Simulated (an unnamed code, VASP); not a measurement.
**Ca2PbF6: VASP beside the unnamed code**

File INCAR:

```
SYSTEM = Ca2PbF6
ALGO = Normal
EDIFF = 1E-7
EDIFFG = -0.04
ENCUT = 600
GGA = PE
IBRION = 2
ISIF = 3
ISMEAR = 0
LASPH = .TRUE.
LCHARG = .FALSE.
LREAL = .FALSE.
LWAVE = .FALSE.
NELM = 80
NSW = 90
PREC = Accurate
SIGMA = 0.1
```

Contents of KPOINTS:

```
k-points
0
G
  4 4 4
  0 0 0
```

The input POSCAR:

```
Ca2PbF6
1.0
    0.0000000000      4.4815187600      4.4815187600
    4.4815187600      0.0000000000      4.4815187600
    4.4815187600      4.4815187600      0.0000000000
Ca Pb F
2 1 6
Direct
    0.2500000000      0.2500000000      0.2500000000
    0.7500000000      0.7500000000      0.7500000000
    0.0000000000      0.0000000000      0.0000000000
    0.7500000000      0.2500000000      0.2500000000
    0.2500000000      0.7500000000      0.7500000000
    0.2500000000      0.7500000000      0.2500000000
    0.7500000000      0.2500000000      0.7500000000
    0.2500000000      0.2500000000      0.7500000000
    0.7500000000      0.7500000000      0.2500000000
```

Input for the unnamed code:

```yaml
crystal:
  lattice:
    - [0.0, 4.48151876, 4.48151876]
    - [4.48151876, 0.0, 4.48151876]
    - [4.48151876, 4.48151876, 0.0]
  atoms:
    - { symbol: Ca, position: [0.25, 0.25, 0.25] }
    - { symbol: Ca, position: [0.75, 0.75, 0.75] }
    - { symbol: Pb, position: [0.0, 0.0, 0.0] }
    - { symbol: F, position: [0.75, 0.25, 0.25] }
    - { symbol: F, position: [0.25, 0.75, 0.75] }
    - { symbol: F, position: [0.25, 0.75, 0.25] }
    - { symbol: F, position: [0.75, 0.25, 0.75] }
    - { symbol: F, position: [0.25, 0.25, 0.75] }
    - { symbol: F, position: [0.75, 0.75, 0.25] }
basis:
  ecutwfc: 420
kpoints:
  mp_grid: { grid: [4, 4, 4] }
hamiltonian:
  xc: pbe
scf:
  occupations: { method: gaussian, width: 0.1 }
  lower_state_search: "off"
output:
  forces: true
  stress: true
  eigenvalues: true
relax:
  adjacent_minimum: "off"
  f_tol: 0.04
  max_steps: 70
  cell: { stress_tol: 0.4 }
```

Change from the starting cell: ordered vacancies on the cation sites of perovskite (Fm-3m, No. 225).

Alike in both runs: task relaxation of cell and atoms; functional PBE; k mesh 4 × 4 × 4; occupations gaussian, width 0.1 eV; no spin polarisation.

|  | VASP | unnamed code |
| --- | --- | --- |
| version | VASP 6.6.1 | unnamed code |
| potentials or method | VASP PAW PBE potentials, release 64 (Ca_sv, Pb_d, F) | scalar-relativistic, plane waves, PAW |
| plane-wave cutoff (eV) | 600 | 420 |
| valence electrons in the cell | 76 | 76 |

The unnamed code gave:

```
gap on the k mesh at the Fermi level, each at its own relaxed structure (eV)  : 2.23
relaxed volume (Å³/atom)                                                      : 16.58
relaxed length of the cell vector where the two differ most in proportion (Å) : 5.953
```

Question: Estimate VASP's values.

Answer: gap on the k mesh at the Fermi level, each at its own relaxed structure (eV): 2.25; relaxed volume (Å³/atom): 16.20; relaxed length of the cell vector where the two differ most in proportion (Å): 5.908.

Spin-orbit coupling is off throughout. Noted on VASP's run: the volume moved by over 15 %.

How long it took:

- unnamed code: 14 s of wall time on 1 thread of an Intel Xeon Platinum 8488C (Sapphire Rapids), started by `dft run input.yaml --threads 1 --pin off --max-ram 2048MiB --backend cpu --events-out ev --progress --plain --runs-dir out`.

Each time is that of a single run on a shared host, so it is rough. The unnamed code's time covers its whole relaxation, of 5 steps. The unnamed code was a development build.
